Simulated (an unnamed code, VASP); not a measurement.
Given: the input of a run of VASP 6.6.1 on WAu.

INCAR

```
SYSTEM = WAu
  AGGAC = 1.0
  AGGAX = 1.0
  ALDAC = 0.0
  ALDAX = 1.0
  ALGO = Normal
  EDIFF = 1E-7
  EDIFFG = -0.01
  ENCUT = 600
  GGA = B5
  IBRION = 2
  ISIF = 3
  ISMEAR = -1
  LASPH = .TRUE.
  LCHARG = .FALSE.
  LREAL = .FALSE.
  LWAVE = .FALSE.
  NELM = 60
  NSW = 60
  PREC = Accurate
  SIGMA = 0.05
```

Contents of KPOINTS:

```
k-points
0
G
  8 8 8
  0 0 0
```

The input POSCAR:

```
WAu
1.0
    0.0000000000      2.7479792600      2.7479792600
    2.7479792600      0.0000000000      2.7479792600
    2.7479792600      2.7479792600      0.0000000000
W Au
1 1
Direct
    0.0000000000      0.0000000000      0.0000000000
    0.7500000000      0.7500000000      0.7500000000
```

Potentials or basis: VASP PAW PBE potentials, release 64 (W_sv, Au).

Run with:

```console
$ cat potpaw_PBE.64/W_sv/POTCAR potpaw_PBE.64/Au/POTCAR > POTCAR
$ mpirun -np 1 vasp_std > vasp.out
```

**Question.** Set up the same calculation for the unnamed code. Potentials there: unnamed-code PAW.

**Answer.** As run (the cutoff follows the program's own potentials):

File input.yaml:

```yaml
crystal:
  lattice:
    - [0.0, 2.74797926, 2.74797926]
    - [2.74797926, 0.0, 2.74797926]
    - [2.74797926, 2.74797926, 0.0]
  atoms:
    - { symbol: W, position: [0.0, 0.0, 0.0] }
    - { symbol: Au, position: [0.75, 0.75, 0.75] }
hamiltonian:
  xc: blyp
  pseudopotentials: { kind: paw }
kpoints:
  mp_grid: { grid: [8, 8, 8] }
scf:
  occupations: { method: fermi_dirac, width: 0.05 }
output:
  forces: true
  stress: true
  eigenvalues: true
relax:
  f_tol: 0.01
  max_steps: 40
  cell: { stress_tol: 0.05 }
```

Potentials or basis: unnamed-code PAW.

Run with:

```sh
$ dft run input.yaml --threads 2 --pin off --max-ram 5632MiB --backend cpu --events-out ev --progress --plain --runs-dir out
```

Both were run:

|  | VASP | unnamed code | unnamed code less VASP |
| --- | --- | --- | --- |
| gap on the k mesh at the Fermi level, each at its own relaxed structure (eV) | none | none | - |
| relaxed volume (Å³/atom) | 25.98 | 25.83 | -0.152 |
| relaxed cell length with the largest relative difference (Å) | 4.188 | 4.180 | -0.0082 |

VASP's potentials were made for PBE, not for BLYP. A gap of «none» marks a metal or a gap that the smearing closes. VASP's potentials hold 25 valence electrons a cell and the unnamed code's 33, so a difference there can come from the potentials and not from the codes.

Neither program's run includes spin-orbit coupling. Noted on VASP's run: the volume moved by over 15 %. Noted on the unnamed code's run: the volume moved by over 15 %; the plane-wave basis is chosen anew once the cell has moved, so the energies of steps on either side of that aren't comparable.

How long it took:

- unnamed code: 11 s of wall time on 2 threads of an Arm Neoverse V2, started by `dft run input.yaml --threads 2 --pin off --max-ram 5632MiB --backend cpu --events-out ev --progress --plain --runs-dir out`.

Each time is that of a single run on a shared host, so it is rough. The unnamed code's time covers its whole relaxation, of 8 steps. The unnamed code was a development build.
